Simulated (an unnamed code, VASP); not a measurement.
**One calculation of LuAlN2, two programs**

```
CELL_PARAMETERS angstrom
1.59794 0.92257 5.13687
-1.59794 0.92257 5.13687
0.00000 -1.84515 5.13687
ATOMIC_POSITIONS crystal
Al 0.00000 0.00000 0.00000
Lu 0.50000 0.50000 0.50000
N 0.25946 0.25946 0.25946
N 0.74054 0.74054 0.74054
```

Alike in both runs: task single point; functional PBE; k mesh 8 × 8 × 8; no spin polarisation.

```csv
,VASP,unnamed code
version,VASP 6.6.1,unnamed code
potentials or method,"VASP PAW PBE potentials, release 64 (Al, Lu, N)","plane waves, PAW"
plane-wave cutoff (eV),520,420
occupations,"gaussian, width 0.01 eV",fixed
valence electrons in the cell,38,38
```

The unnamed code gave:

```
gap on the k mesh at the Fermi level (eV)                     : 0.79
pressure (GPa)                                                : -5.6
traceless stress, the component that is largest in VASP (GPa) : -0.07
rms of the force components (eV/Å)                            : 0.035
```

Question: What did VASP give for the same quantities?

Answer: gap on the k mesh at the Fermi level (eV): 0.78; pressure (GPa): -5.0; traceless stress, the component that is largest in VASP (GPa): -0.03; rms of the force components (eV/Å): 0.007.

Atom by atom the forces differ by 0.027 eV/Å (rms over components).

Neither program's run includes spin-orbit coupling.

Run times:

|  | VASP | unnamed code |
| --- | --- | --- |
| wall time | not given | 1.9 s |
| run on | 1 core | 2 threads |
| processor | Intel Xeon Platinum 8488C (Sapphire Rapids) | Arm Neoverse V2 |
| launch command | `mpirun -np 1 vasp_std > vasp.out` | `dft run input.yaml --threads 2 --pin off --max-ram 2764MiB --backend cpu --events-out ev --progress --plain --runs-dir out` |

Each time is that of a single run on a host shared with other jobs, which can slow it. A time includes anything else that the run computed. The unnamed code was a development build. These times show the scale of the cost.
